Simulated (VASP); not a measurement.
# LiNbO3 (R3c) in VASP: settings compared

The runs below take LiNbO3 through relaxation of cell and atoms, with PBE, PBEsol.

Everything below comes from runs of VASP 6.6.1. Logs are shortened: lines on timing, memory, paths and dates and some standing lists are left out, and cuts for length are marked.

### Step 1. The cell of the first run

It takes space group R3c (No. 161, trigonal). The conventional cell has a = 5.152 Å, b = 5.152 Å, c = 13.869 Å, α = 90.00°, β = 90.00°, γ = 120.00°. Li (site symmetry 3) has 6 O at 2.07 to 2.24 Å within 2.7 Å. Within 2.5 Å of Nb (site symmetry 3) lie 6 O at 1.88 to 2.13 Å. O (site symmetry 1) has 2 Nb at 1.88 to 2.13 Å and 2 Li at 2.07 to 2.24 Å within 2.5 Å.

### Step 2. Relaxation of cell and atoms, PBE

The input, INCAR:

```
SYSTEM = LiNbO3
  PREC = Accurate
  ENCUT = 600
  EDIFF = 1E-7
  ISMEAR = -1
  SIGMA = 0.02
  LREAL = .FALSE.
  LASPH = .TRUE.
  NELM = 100
  ALGO = Normal
  ISIF = 3
  LWAVE = .FALSE.
  LCHARG = .FALSE.
  GGA = PE
  IBRION = 2
  NSW = 80
  EDIFFG = -0.005
```

The input, KPOINTS:

```
Automatic mesh
0
G
  6 6 6
  0 0 0
```

The input, POSCAR:

```
LiNbO3
1.0
    2.5758000000      1.4871388234      4.6230000000
   -2.5758000000      1.4871388234      4.6230000000
    0.0000000000     -2.9742776468      4.6230000000
Li Nb O
2 2 6
Direct
    0.2815000000      0.2815000000      0.2815000000
    0.7815000000      0.7815000000      0.7815000000
    0.0000550000      0.0000550000      0.0000550000
    0.5000550000      0.5000550000      0.5000550000
    0.1123100000      0.3583600000      0.7195900000
    0.7195900000      0.1123100000      0.3583600000
    0.3583600000      0.7195900000      0.1123100000
    0.2195900000      0.8583600000      0.6123100000
    0.8583600000      0.6123100000      0.2195900000
    0.6123100000      0.2195900000      0.8583600000
```

Potentials or basis: VASP PAW PBE potentials, release 64 (Li_sv, Nb_sv, O).

Launch:

```
$ cat potpaw_PBE.64/Li_sv/POTCAR potpaw_PBE.64/Nb_sv/POTCAR potpaw_PBE.64/O/POTCAR > POTCAR
$ mpirun -np 1 vasp_std > vasp.out
```

OUTCAR:

```text
SYSTEM = LiNbO3
   PREC = Accurate
   ENCUT = 600
   EDIFF = 1E-7
   ISMEAR = -1
   LREAL = .FALSE.
   LASPH = .TRUE.
   NELM = 100
   ISIF = 3
   GGA = PE
   IBRION = 2
   NSW = 80
   EDIFFG = -0.005

 ion  position               nearest neighbor table
   1  0.282  0.282  0.282-   9 2.07  10 2.07   8 2.07   6 2.24   7 2.24   5 2.24
   2  0.782  0.782  0.782-   5 2.07   6 2.07   7 2.07  10 2.24   8 2.24   9 2.24
   3  0.000  0.000  0.000-   7 1.88   6 1.88   5 1.88  10 2.13   8 2.13   9 2.13
   4  0.500  0.500  0.500-   8 1.88  10 1.88   9 1.88   6 2.13   7 2.13   5 2.13
   5  0.112  0.358  0.720-   3 1.88   2 2.07   4 2.13   1 2.24
   6  0.720  0.112  0.358-   3 1.88   2 2.07   4 2.13   1 2.24
   7  0.358  0.720  0.112-   3 1.88   2 2.07   4 2.13   1 2.24
   8  0.220  0.858  0.612-   4 1.88   1 2.07   3 2.13   2 2.24
   9  0.858  0.612  0.220-   4 1.88   1 2.07   3 2.13   2 2.24
  10  0.612  0.220  0.858-   4 1.88   1 2.07   3 2.13   2 2.24

  LATTYP: Found a trigonal (rhomboedric) cell.
 ALAT       =     5.4971316630
 COS(alpha) =     0.5608812359

  Lattice vectors:

 A1 = (   2.5758000000,   1.4871388234,   4.6230000000)
 A2 = (  -2.5758000000,   1.4871388234,   4.6230000000)
 A3 = (   0.0000000000,  -2.9742776468,   4.6230000000)

Analysis of symmetry for initial positions (statically):
=====================================================================
 Subroutine PRICEL returns:
 Original cell was already a primitive cell.

 Routine SETGRP: Setting up the symmetry group for a
 trigonal (rhombohedral) supercell.

 Subroutine GETGRP returns: Found  6 space group operations
 (whereof  3 operations were pure point group operations)
 out of a pool of 12 trial point group operations.

The static configuration has the point symmetry C_3 .
 The point group associated with its full space group is C_3v.

Analysis of symmetry for dynamics (positions and initial velocities):
=====================================================================
 Subroutine PRICEL returns:
 Original cell was already a primitive cell.

 Routine SETGRP: Setting up the symmetry group for a
 trigonal (rhombohedral) supercell.

 Subroutine GETGRP returns: Found  6 space group operations
 (whereof  3 operations were pure point group operations)
 out of a pool of 12 trial point group operations.

The dynamic configuration has the point symmetry C_3 .
 The point group associated with its full space group is C_3v.

 Subroutine INISYM returns: Found  6 space group operations
 (whereof  3 operations are pure point group operations),
 and found     1 'primitive' translations

----------------------------------------------------------------------------------------

                                     Primitive cell

  volume of cell :     106.2524

  direct lattice vectors                    reciprocal lattice vectors
     2.575800000  1.487138823  4.623000000     0.194114450  0.112072030  0.072103252
    -2.575800000  1.487138823  4.623000000    -0.194114450  0.112072030  0.072103252
     0.000000000 -2.974277647  4.623000000     0.000000000 -0.224144060  0.072103252

  length of vectors
     5.497131663  5.497131663  5.497131663     0.235455810  0.235455810  0.235455810

  position of ions in fractional coordinates (direct lattice)
     0.281500000  0.281500000  0.281500000
     0.781500000  0.781500000  0.781500000
     0.000055000  0.000055000  0.000055000
     0.500055000  0.500055000  0.500055000
     0.112310000  0.358360000  0.719590000
     0.719590000  0.112310000  0.358360000
     0.358360000  0.719590000  0.112310000
     0.219590000  0.858360000  0.612310000
     0.858360000  0.612310000  0.219590000
     0.612310000  0.219590000  0.858360000

  ion indices of the primitive-cell ions
   primitive index   ion index
                 1           1
                 2           2
                 3           3
                 4           4
                 5           5
                 6           6
                 7           7
                 8           8
                 9           9
                10          10

----------------------------------------------------------------------------------------

 KPOINTS: Automatic mesh

Automatic generation of k-mesh.
 Grid dimensions read from file:
 generate k-points for:    6    6    6

 Generating k-lattice:

  Cartesian coordinates                     Fractional coordinates (reciprocal lattice)
     0.032352408  0.018678672  0.012017209     0.166666667  0.000000000 -0.000000000
    -0.032352408  0.018678672  0.012017209     0.000000000  0.166666667 -0.000000000
     0.000000000 -0.037357343  0.012017209    -0.000000000 -0.000000000  0.166666667

  Length of vectors
     0.039242635  0.039242635  0.039242635

  Shift w.r.t. Gamma in fractional coordinates (k-lattice)
     0.000000000  0.000000000  0.000000000

 Subroutine IBZKPT returns following result:
 ===========================================

 Found     32 irreducible k-points:

 Following reciprocal coordinates:
            Coordinates               Weight
  0.000000  0.000000  0.000000      1.000000
  0.166667  0.000000  0.000000      6.000000
  0.333333  0.000000  0.000000      6.000000
  0.500000  0.000000  0.000000      3.000000
  0.166667  0.166667  0.000000      6.000000
  0.333333  0.166667  0.000000     12.000000
[... 16 lines left out ...]
  0.500000  0.500000  0.166667      6.000000
 -0.333333  0.500000  0.166667     12.000000
 [... further k-points ...]
   k-points           NKPTS =     32   k-points in BZ     NKDIM =     32   number of bands    NBANDS=     40
   number of dos      NEDOS =    301   number of ions     NIONS =     10
   total plane-waves  NPLWV = 110592
   dimension x,y,z NGX =    48 NGY =   48 NGZ =   48
   dimension x,y,z NGXF=    96 NGYF=   96 NGZF=   96
   ions per type =               2   2   6
   NGX,Y,Z   is equivalent  to a cutoff of  14.52, 14.52, 14.52 a.u.
   NGXF,Y,Z  is equivalent  to a cutoff of  29.03, 29.03, 29.03 a.u.
 SYSTEM =  LiNbO3
   PREC   = accura    normal or accurate (medium, high low for compatibility)
   ISTART =      0    job   : 0-new  1-cont  2-samecut
   ICHARG =      2    charge: 1-file 2-atom 10-const
   ISPIN  =      1    spin polarized calculation?
   LNONCOLLINEAR =      F non collinear calculations
   LSORBIT =      F    spin-orbit coupling
   LASPH  =      T    aspherical Exc in radial PAW
   ENCUT  =  600.0 eV  44.10 Ry    6.64 a.u.  10.98 10.98 10.98*2*pi/ulx,y,z
   NELM   =    100;   NELMIN=  2; NELMDL= -5     # of ELM steps
   EDIFF  = 0.1E-06   stopping-criterion for ELM
   LREAL  =      F    real-space projection
   EDIFFG = -.5E-02   stopping-criterion for IOM
   NSW    =     80    number of steps for IOM
   IBRION =      2    ionic relax: 0-MD 1-quasi-New 2-CG
   NFREE  =      1    steps in history (QN), initial steepest desc. (CG)
   ISIF   =      3    stress and relaxation
   ISYM   =      2    0-nonsym 1-usesym 2-fastsym
   POTIM  = 0.5000    time-step for ionic-motion
   TEBEG  =    0.0;   TEEND  =   0.0 temperature during run
   PSTRESS=    0.0 pullay stress
   NELECT =      68.0000    total number of electrons
   NUPDOWN=      -1.0000    fix difference up-down
   EMIN   =  10.00;   EMAX   =-10.00  energy-range for DOS
   EFERMI =   0.00;   METHOD = LEGACY
   ISMEAR =    -1;   SIGMA  =   0.02  broadening in eV -4-tet -1-fermi 0-gaus
   EFERMI_NEDOS =   21; number of points for ismear=-14 and -15
   IALGO  =     38    algorithm
   IMIX   =      4    mixing-type and parameters
     AMIX     =   0.40;   BMIX     =  1.00
     AMIX_MAG =   1.60;   BMIX_MAG =  1.00
  volume/ion in A,a.u.               =      10.63        71.70
  Fermi-wavevector in a.u.,A,eV,Ry     =   1.410798  2.666022 27.080374  1.990351
  Thomas-Fermi vector in A             =   2.532715
   LORBIT       =      0    0 simple, 1 ext, 2 COOP (PROOUT), +10 PAW based schemes
   GGA     = PE    functional components
   LHFCALC =     F    Hartree Fock is set to
   AEXX    =    0.0000 exact exchange contribution
   IVDW    =     0    specifies the selected vdW correction
   LEPSILON=     F    determine dielectric tensor
   LRPA    =     F    only Hartree local field effects (RPA)
 conjugate gradient relaxation of ions
 non-spin polarized calculation
  energy-cutoff  :      600.00
  volume of cell :      106.25
 maximum number of plane-waves:      3570
 NGX is ok and might be reduce to    48

--------------------------------------- Ionic step        1  -------------------------------------------

 number of electron      68.0000002 magnetization

 Free energy of the ion-electron system (eV)
  ---------------------------------------------------
  ext. energy  EPLUGINS =         0.00000000
  ---------------------------------------------------
  free energy    TOTEN  =       -80.02128529 eV

  energy without entropy =      -80.02128529  energy(sigma->0) =      -80.02128529

------------------------ aborting loop because EDIFF is reached ----------------------------------------

  FORCE on cell =-STRESS in cart. coord.  units (eV):
  Direction    XX          YY          ZZ          XY          YZ          ZX
  --------------------------------------------------------------------------------------
  -------------------------------------------------------------------------------------
  Total        2.7241608      2.7241608      2.5840822      0.0000000      0.0000000      0.0000000
  in kB       41.0775493     41.0775493     38.9653086      0.0000000      0.0000000      0.0000000
  external PRESSURE =      40.3734690 kB  Pullay stress =       0.0000000 kB
[... 337 lines left out ...]
  energy  without entropy=      -80.0498499270  energy(sigma->0) =      -80.04984993

--------------------------------------- Ionic step        9  -------------------------------------------

 number of electron      67.9999995 magnetization

 Free energy of the ion-electron system (eV)
  ---------------------------------------------------
  ext. energy  EPLUGINS =         0.00000000
  ---------------------------------------------------
  free energy    TOTEN  =       -80.04985375 eV

  energy without entropy =      -80.04985375  energy(sigma->0) =      -80.04985375

 E-fermi :   3.8329     XC(G=0): -10.6880

 val. band max:        3.3579736071   @ k =   0.1667   0.1667   0.1667
 cond. band min:       6.9016184725   @ k =   0.5000   0.3333   0.0000
 fundamental gap:      3.5436448655
 Fermi energy:         3.8328792648

 k-point     1 :       0.0000    0.0000    0.0000
  band No.  band energies     occupation
      1     -50.8765      2.00000
      2     -50.8629      2.00000
      3     -39.2957      2.00000
      4     -39.2933      2.00000
      5     -27.1514      2.00000
      6     -27.1514      2.00000
[... 1021 lines left out ...]
     39       8.4363      0.00000
     40       8.5954      0.00000

 [... further k-points ...]

------------------------ aborting loop because EDIFF is reached ----------------------------------------

  FORCE on cell =-STRESS in cart. coord.  units (eV):
  Direction    XX          YY          ZZ          XY          YZ          ZX
  --------------------------------------------------------------------------------------
  -------------------------------------------------------------------------------------
  Total       -0.0280815     -0.0280815     -0.0377909      0.0000000     -0.0000000      0.0000000
  in kB       -0.4144729     -0.4144729     -0.5577788      0.0000000     -0.0000000      0.0000000
  external PRESSURE =      -0.4622415 kB  Pullay stress =       0.0000000 kB
[... 25 lines left out ...]
  FREE ENERGIE OF THE ION-ELECTRON SYSTEM (eV)
  ---------------------------------------------------
  free  energy   TOTEN  =       -80.0498537473 eV

  energy  without entropy=      -80.0498537473  energy(sigma->0) =      -80.04985375

 reached required accuracy - stopping structural energy minimisation
```

It took 25 min on 1 thread of Intel Xeon Platinum 8259CL at 2.50GHz (Skylake/Cascade Lake), shared host; peak memory 0.42 GiB.

What came out:

```
Free energy                           : -80.0499 eV
Relaxed volume                        : 10.86 Å³/atom
Relaxed cell                          : a = 5.543 Å, b = 5.543 Å, c = 5.543 Å, α = 55.75°, β = 55.75°, γ = 55.75°
Space group after relaxing (to 0.1 Å) : R3c (No. 161)
Energy gained by relaxing             : 2.9 meV/atom
Ionic steps                           : 9
Pressure after relaxing               : 0.0 GPa
Largest force after relaxing          : 0.003 eV/Å
Band gap on the k mesh                : 3.54 eV (least direct gap 3.56 eV)
```

Forces on the atoms (eV/Å):
```
Li   0.000  0.000  0.002
Li   0.000  0.000  0.002
Nb   0.000  0.000  0.001
Nb   0.000  0.000  0.001
O   -0.003 -0.001 -0.001
O    0.002 -0.002 -0.001
O    0.001  0.003 -0.001
O   -0.001  0.003 -0.001
O    0.003 -0.001 -0.001
O   -0.002 -0.002 -0.001
```

Step by step:
| step | energy change (eV) | largest force (eV/Å) | pressure (GPa) | volume (Å³) |
| --- | --- | --- | --- | --- |
| 1 | 0.0000 | 0.1949 | 4.04 | 106.25 |
| 2 | 0.0204 | 0.4642 | -4.71 | 110.42 |
| 3 | -0.0239 | 0.1365 | 0.15 | 107.99 |
| 4 | -0.0280 | 0.0449 | 0.03 | 108.37 |
| 5 | -0.0285 | 0.0150 | -0.01 | 108.55 |
| 6 | -0.0285 | 0.0175 | -0.01 | 108.56 |
| 7 | -0.0285 | 0.0092 | -0.03 | 108.55 |
| 8 | -0.0286 | 0.0054 | -0.05 | 108.55 |
| 9 | -0.0286 | 0.0034 | -0.05 | 108.55 |

Final structure:
```yaml
crystal:
  lattice:
    - [2.59161, 1.49627, 4.66558]
    - [-2.59161, 1.49627, 4.66558]
    - [0.00000, -2.99253, 4.66558]
  atoms:
    - { symbol: Li, position: [0.28157, 0.28157, 0.28157] }
    - { symbol: Li, position: [0.78157, 0.78157, 0.78157] }
    - { symbol: Nb, position: [0.00022, 0.00022, 0.00022] }
    - { symbol: Nb, position: [0.50022, 0.50022, 0.50022] }
    - { symbol: O, position: [0.11052, 0.35845, 0.72105] }
    - { symbol: O, position: [0.72105, 0.11052, 0.35845] }
    - { symbol: O, position: [0.35845, 0.72105, 0.11052] }
    - { symbol: O, position: [0.22105, 0.85845, 0.61052] }
    - { symbol: O, position: [0.85845, 0.61052, 0.22105] }
    - { symbol: O, position: [0.61052, 0.22105, 0.85845] }
```

Caveat: the cutoff is under 1.25 times the usual one of these potentials, so pressure, stress and relaxed cells hold a basis-set (Pulay) error.

### Step 3. Relaxation of cell and atoms, PBEsol

This run uses another cell than the first one, of 10.90 Å³/atom.

The input, INCAR:

```
SYSTEM = LiNbO3
PREC = Accurate
ENCUT = 600
EDIFF = 1E-6
ISMEAR = -1
SIGMA = 0.02
LREAL = .FALSE.
LASPH = .TRUE.
NELM = 80
ALGO = Normal
ISIF = 3
LWAVE = .FALSE.
LCHARG = .FALSE.
GGA = PS
IBRION = 2
NSW = 80
EDIFFG = -0.005
```

KPOINTS is that of step 2.

The input, POSCAR:

```
LiNbO3
1.0
    2.5947508721      1.4980801145      4.6714923542
   -2.5947508721      1.4980801145      4.6714923542
    0.0000000000     -2.9961602290      4.6714923542
Li Nb O
2 2 6
Direct
    0.2816005399      0.2816005399      0.2816005399
    0.7816005399      0.7816005399      0.7816005399
    0.0004548821      0.0004548821      0.0004548821
    0.5004548821      0.5004548821      0.5004548821
    0.1104435796      0.3581703349      0.7211456635
    0.7211456635      0.1104435796      0.3581703349
    0.3581703349      0.7211456635      0.1104435796
    0.2211456635      0.8581703349      0.6104435796
    0.8581703349      0.6104435796      0.2211456635
    0.6104435796      0.2211456635      0.8581703349
```

Potentials or basis: VASP PAW PBE potentials, release 64 (Li_sv, Nb_sv, O).

Launch:

```
$ cat potpaw_PBE.64/Li_sv/POTCAR potpaw_PBE.64/Nb_sv/POTCAR potpaw_PBE.64/O/POTCAR > POTCAR
$ mpirun -np 1 vasp_std > vasp.out
```

Run time: 47 min. Hardware: 1 thread of Intel Xeon Platinum 8259CL at 2.50GHz (Skylake/Cascade Lake), shared host; peak memory 0.45 GiB.

The run converged. Its results:

* Free energy: -83.4744 eV
* Relaxed volume: 10.48 Å³/atom
* Relaxed cell: a = 5.472 Å, b = 5.472 Å, c = 5.472 Å, α = 55.89°, β = 55.89°, γ = 55.89°
* Space group after relaxing (to 0.1 Å): R3c (No. 161)
* Energy gained by relaxing: 7.1 meV/atom
* Ionic steps: 16
* Pressure after relaxing: 0.0 GPa
* Band gap on the k mesh: 3.49 eV (least direct gap 3.51 eV)

Step by step:
```
step  energy change (eV)  largest force (eV/Å)  pressure (GPa)  volume (Å³)
   1              0.0000                0.1768           -5.57       108.95
   2              0.0224                0.7668            7.08       103.09
   3             -0.0509                0.3533           -0.18       106.23
   4             -0.0690                0.0593            0.05       105.26
   5             -0.0693                0.0473            0.13       105.09
   6             -0.0697                0.0284           -0.27       105.21
   7             -0.0697                0.0275           -0.32       105.23
   8             -0.0701                0.0173           -0.23       105.16
   9             -0.0703                0.0222           -0.02       104.99
  10             -0.0704                0.0148           -0.03       104.94
  11             -0.0705                0.0124           -0.04       104.81
  12             -0.0706                0.0091           -0.04       104.83
  13             -0.0706                0.0046            0.08       104.78
  14             -0.0706                0.0031            0.06       104.79
  15             -0.0706                0.0037            0.06       104.80
  16             -0.0706                0.0016            0.01       104.82
```

Final structure:
```
Li Nb O
1.0
     2.56421    1.48045    4.60190
    -2.56421    1.48045    4.60190
     0.00000   -2.96090    4.60190
Li Nb O
2 2 6
Direct
  0.28165 0.28165 0.28165
  0.78165 0.78165 0.78165
  0.99909 0.99909 0.99909
  0.49909 0.49909 0.49909
  0.11017 0.36138 0.71952
  0.71952 0.11017 0.36138
  0.36138 0.71952 0.11017
  0.21952 0.86138 0.61017
  0.86138 0.61017 0.21952
  0.61017 0.21952 0.86138
```

Levels at points of the mesh, in eV from the valence-band top:
| k point | band 30 | band 31 | band 32 | band 33 | band 34 | band 35 | band 36 | band 37 | band 38 | band 39 |
| --- | --- | --- | --- | --- | --- | --- | --- | --- | --- | --- |
| (0.00, 0.00, 0.00) | -0.66 | -0.66 | -0.50 | -0.01 | -0.01 | 3.49 | 3.49 | 3.94 | 5.14 | 5.14 |
| (0.50, 0.00, 0.00) | -0.44 | -0.30 | -0.30 | -0.22 | -0.22 | 3.88 | 3.88 | 4.70 | 4.70 | 4.92 |
| (0.50, 0.50, 0.00) | -0.97 | -0.70 | -0.67 | -0.46 | -0.21 | 3.57 | 4.09 | 4.59 | 4.61 | 5.27 |
| (0.50, 0.50, 0.50) | -0.64 | -0.31 | -0.31 | -0.31 | -0.31 | 4.62 | 4.62 | 4.84 | 4.84 | 4.84 |

Caveat: the cutoff is under 1.25 times the usual one of these potentials, so pressure, stress and relaxed cells hold a basis-set (Pulay) error; the PAW data sets were made with another functional, which shifts forces and pressure a little. A k mesh can miss the band edges.
